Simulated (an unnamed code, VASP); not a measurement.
PbS: VASP beside the unnamed code

```xyz
2
Lattice="0.0000 3.0048 3.0048 3.0048 0.0000 3.0048 3.0048 3.0048 0.0000" Properties=species:S:1:pos:R:3 pbc="T T T"
Pb    0.0000    0.0000    0.0000
S     3.0048    3.0048    3.0048
```

Alike in both runs: task single point; functional HSE06; k mesh 4 × 4 × 4; occupations fermi-dirac, width 0.05 eV; no spin polarisation.

|  | VASP | unnamed code |
| --- | --- | --- |
| version | VASP 6.6.1 | unnamed code |
| potentials or method | VASP PAW PBE potentials, release 64 (Pb_d, S) | unnamed-code PAW |
| plane-wave cutoff (eV) | 520 | 420 |
| valence electrons in the cell | 20 | 20 |

```csv
,VASP,unnamed code,unnamed code less VASP
gap on the k mesh at the Fermi level (eV),0.96,0.95,-0.006
least direct gap on the mesh (eV),0.96,0.95,-0.006
pressure (GPa),-1.1,-1.0,+0.10
```

The functional is the same, so the differences come from potentials, cutoffs and numerics.

The k mesh is coarse, so the values compare programs but aren't converged. Neither program's run includes spin-orbit coupling.

Time and hardware:

|  | VASP | unnamed code |
| --- | --- | --- |
| wall time | not given | 9.3 s |
| run on | 1 core | 2 threads |
| processor | AMD EPYC 9R45 (Zen 5) | Arm Neoverse V1 |
| launch command | `mpirun -np 1 vasp_std > vasp.out` | `dft run input.yaml --threads 2 --pin off --max-ram 5632MiB --backend cpu --events-out ev --progress --plain --runs-dir out` |

Each time is that of a single run on a shared host, so it is rough. A time includes anything else that the run computed. The unnamed code was a development build. These times show the scale of the cost.
